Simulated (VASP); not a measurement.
Runs of VASP 6.6.1 on Si3N4. The structure is that of space group P-43m (No. 215), or close to it. The cells are those of the table. 

```csv
task,level,potentials or basis,cell,k mesh,cutoff (eV),smearing,gap on the mesh (eV),pressure (GPa),relaxed volume (Å³/atom),largest force (eV/Å)
relaxation of cell and atoms,RPBE,"VASP PAW PBE potentials, release 64 (Si, N)","relaxed from a = 4.131 Å, 7 atoms",7 × 7 × 7,600,fermi-dirac 0.05 eV,(a),0.0,10.21,-
single point,PBE,"VASP PAW PBE potentials, release 64 (Si, N)","a = 4.131 Å, 7 atoms",6 × 6 × 6,520,fermi-dirac 0.05 eV,2.72,-0.2,-,0.02
single point,BLYP+D3(BJ),"VASP PAW PBE potentials, release 64 (Si, N)","a = 4.098 Å, 7 atoms",7 × 7 × 7,520,fermi-dirac 0.05 eV,(c),0.6,-,0.01
relaxation of cell and atoms,LDA,"VASP PAW LDA potentials, release 64 (Si, N)","relaxed from a = 4.131 Å, 7 atoms",6 × 6 × 6,600,fermi-dirac 0.05 eV,2.63,0.0,9.70,-
single point,PBE,"VASP PAW PBE potentials, release 64 (Si, N)","a = 4.296, b = 4.296, c = 4.131 Å, 7 atoms",5 × 5 × 6,520,fermi-dirac 0.05 eV,2.40,-16.2,-,0.62
single point,PBE,"VASP PAW PBE potentials, release 64 (Si, N)","a = 4.131 Å, 7 atoms",4 × 4 × 4,520,fermi-dirac 0.03 eV,2.72,-0.2,-,0.02
single point,PBEsol,"VASP PAW PBE potentials, release 64 (Si, N)","a = 4.105 Å, 7 atoms",7 × 7 × 7,520,fermi-dirac 0.05 eV,2.61,0.3,-,-
single point,PBE,"VASP PAW PBE potentials, release 64 (Si, N)","a = 4.131 Å, 7 atoms",7 × 7 × 7,520,fermi-dirac 0.05 eV,2.61,2.7,-,(b)
relaxation of cell and atoms,BLYP+D3(BJ),"VASP PAW PBE potentials, release 64 (Si, N)","relaxed from a = 4.131 Å, 7 atoms",7 × 7 × 7,600,fermi-dirac 0.05 eV,3.01,0.1,9.85,-
relaxation of cell and atoms,r2SCAN,"VASP PAW PBE potentials, release 64 (Si, N)","relaxed from a = 4.131 Å, 7 atoms",7 × 7 × 7,600,fermi-dirac 0.05 eV,3.34,-0.1,9.86,0.01
single point,RPBE,"VASP PAW PBE potentials, release 64 (Si, N)","a = 4.154 Å, 7 atoms",7 × 7 × 7,520,fermi-dirac 0.05 eV,2.77,-0.7,-,0.04
relaxation of cell and atoms,LDA,"VASP PAW LDA potentials, release 64 (Si, N)","relaxed from a = 4.131 Å, 7 atoms",7 × 7 × 7,600,fermi-dirac 0.05 eV,2.65,0.0,9.70,-
```

Alike in all rows: no spin polarisation.

**Question.** Estimate the missing entries.

**Answer.** (a) 2.78; (b) 2.08; (c) 3.02.

Caveats: the PAW data sets were made with another functional, which shifts forces and pressure a little (some runs); forces of over 1 eV/Å act on the atoms, so gaps and moduli don't describe the material at rest (some runs).

A k mesh can miss the band edges.

Timing: 12 timed runs behind this (inputs of 7 atoms) took 11 s to 7.5 min of wall time each (median 58 s), on one MPI rank of various AMD EPYC and Intel Xeon processors. For example: PBEsol single point, 11 s; RPBE single point, 12 s; RPBE cell relaxation, 39 s; PBE single point (4 runs), 34 s to 7.5 min each; LDA cell relaxation (2 runs), 58 s to 2.8 min each; r2SCAN cell relaxation, 2 min. Launch command: `mpirun -np 1 vasp_std > vasp.out`. This isn't a like-for-like benchmark. The hosts were shared with other jobs.
